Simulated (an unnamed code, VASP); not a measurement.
**One calculation of Sc3Ge, two programs**

Contents of INCAR:

```
  ALGO = Fast
  EDIFF = 1E-6
  ENCUT = 520
  GGA = PE
  ISIF = 2
  ISMEAR = 0
  LASPH = T
  LCHARG = F
  LREAL = F
  LWAVE = F
  NBANDS = 32
  NELM = 60
  PREC = Accurate
  SIGMA = 0.1
```

Contents of KPOINTS:

```
k-points
0
Gamma
  4 4 4
```

POSCAR

```
Sc3Ge
1.0
    0.0000000000      3.6782244400      3.6782244400
    3.6782244400      0.0000000000      3.6782244400
    3.6782244400      3.6782244400      0.0000000000
Sc Ge
3 1
Direct
    0.2500000000      0.2500000000      0.2500000000
    0.7500000000      0.7500000000      0.7500000000
    0.5000000000      0.5000000000      0.5000000000
    0.0000000000      0.0000000000      0.0000000000
```

Input for the unnamed code:

```yaml
crystal:
  lattice:
    - [0.0, 3.67822444, 3.67822444]
    - [3.67822444, 0.0, 3.67822444]
    - [3.67822444, 3.67822444, 0.0]
  atoms:
    - { symbol: Sc, position: [0.25, 0.25, 0.25] }
    - { symbol: Sc, position: [0.75, 0.75, 0.75] }
    - { symbol: Sc, position: [0.5, 0.5, 0.5] }
    - { symbol: Ge, position: [0.0, 0.0, 0.0] }
basis:
  ecutwfc: 420
kpoints:
  mp_grid: { grid: [4, 4, 4] }
hamiltonian:
  xc: pbe
scf:
  occupations: { method: gaussian, width: 0.1 }
  lower_state_search: "off"
output:
  forces: true
  stress: true
  eigenvalues: true
```

Change from the starting cell: species swapped into the Na3In type (Fm-3m, No. 225).

Alike in both runs: task single point; functional PBE; k mesh 4 × 4 × 4; occupations gaussian, width 0.1 eV; no spin polarisation.

|  | VASP | unnamed code |
| --- | --- | --- |
| version | VASP 6.6.1 | unnamed code |
| potentials or method | VASP PAW PBE potentials, release 64 (Sc_sv, Ge_d) | scalar-relativistic, plane waves, PAW |
| plane-wave cutoff (eV) | 520 | 420 |
| valence electrons in the cell | 47 | 47 |

```csv
,VASP,unnamed code,unnamed code less VASP
gap on the k mesh at the Fermi level (eV),none,none,-
pressure (GPa),-8.6,-8.5,+0.06
```

A gap of «none» marks a metal or a gap that the smearing closes.

The k mesh is coarse, so the values compare programs but aren't converged.

Time and hardware:

- unnamed code: 1.8 s of wall time on 1 thread of an Arm Neoverse V1, started by `dft run input.yaml --threads 1 --pin off --max-ram 2560MiB --backend cpu --events-out ev --progress --plain --runs-dir out`.

Each time is that of a single run on a host shared with other jobs, which can slow it. A time includes anything else that the run computed. The unnamed code was a development build.
